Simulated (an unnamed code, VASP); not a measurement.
**SiMo5 in VASP and in the unnamed code**

```
Si Mo
1.0
     4.42662    0.00000    0.00000
    -2.21331    3.83356    0.00000
     0.00000    0.00000    5.36594
Si Mo
1 5
Direct
  0.00000 0.00000 0.00000
  0.66667 0.33333 0.83102
  0.33333 0.66667 0.67147
  0.33333 0.66667 0.16898
  0.66667 0.33333 0.32853
  0.00000 0.00000 0.50000
```

Alike in both runs: task single point; functional r2SCAN; k mesh 12 × 12 × 6; occupations gaussian, width 0.1 eV; no spin polarisation.

```csv
,VASP,unnamed code
version,VASP 6.6.1,unnamed code
potentials or method,"VASP PAW PBE potentials, release 64 (Si, Mo_sv)","scalar-relativistic, plane waves, PAW"
plane-wave cutoff (eV),520,500
valence electrons in the cell,74,74
```

The unnamed code gave:

| Item | Value |
| --- | --- |
| gap on the k mesh at the Fermi level (eV) | none |
| pressure (GPa) | -3.0 |
| traceless stress, the component that is largest in VASP (GPa) | 0.16 |
| rms of the force components (eV/Å) | 0.039 |

Problem. Which values does VASP return?

Solution. gap on the k mesh at the Fermi level (eV): none; pressure (GPa): -2.1; traceless stress, the component that is largest in VASP (GPa): 0.16; rms of the force components (eV/Å): 0.037.

VASP's potentials were made for PBE, not for r2SCAN. Atom by atom the forces differ by 0.004 eV/Å (rms over components). A gap of «none» marks a metal or a gap that the smearing closes.

Time and hardware:

- unnamed code: 174 s of wall time on 1 thread of an Intel Xeon at 2.7 GHz, started by `dft run input.yaml --threads 1 --pin off --max-ram 2560MiB --backend cpu --events-out ev --progress --plain --runs-dir out`.

Each run was timed once on a shared host, so it is rough. A time includes anything else that the run computed. The unnamed code was a development build.
